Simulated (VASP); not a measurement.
Input of a VASP 6.6.1 run:

Contents of INCAR:

```
SYSTEM = Sc
PREC = Accurate
ENCUT = 520
EDIFF = 1E-6
ISMEAR = -1
SIGMA = 0.1
LREAL = .FALSE.
LASPH = .TRUE.
NELM = 100
ALGO = Normal
ISIF = 2
LWAVE = .FALSE.
LCHARG = .FALSE.
GGA = RE
NBANDS = 24
```

Contents of KPOINTS:

```
Automatic mesh
0
G
  8 8 11
  0 0 0
```

The input POSCAR:

```
Sc
1.0
    5.0529762470      0.0000000000      0.0000000000
   -2.5264881235      4.3760057946      0.0000000000
    0.0000000000      0.0000000000      3.1565087609
Sc
3
Direct
    0.0000000000      0.0000000000      0.0000000000
    0.3333333333      0.6666666667      0.5000000000
    0.6666666667      0.3333333333      0.5000000000
```

Potentials or basis: VASP PAW PBE potentials, release 64 (Sc_sv).

Launch:

```console
$ cat potpaw_PBE.64/Sc_sv/POTCAR > POTCAR
$ mpirun -np 1 vasp_std > vasp.out
```

Problem. Estimate the pressure.

Solution. 4.8 GPa.

Problem. Predict the band gap on the k mesh.

Solution. Zero (an odd number of electrons rules out a gap without spin polarisation).

Stress tensor (GPa, compression positive):
```
4.72 0.00 0.00
0.00 4.72 0.00
0.00 0.00 4.92
```

Caveat: the cell stands under pressure; the PAW data sets were made with another functional, which shifts forces and pressure a little.

Run time: the revPBE single point behind this (3 atoms in its input) took 94 s on one MPI rank of Intel Xeon Platinum 8259CL (Skylake/Cascade Lake). The host was shared with other jobs.
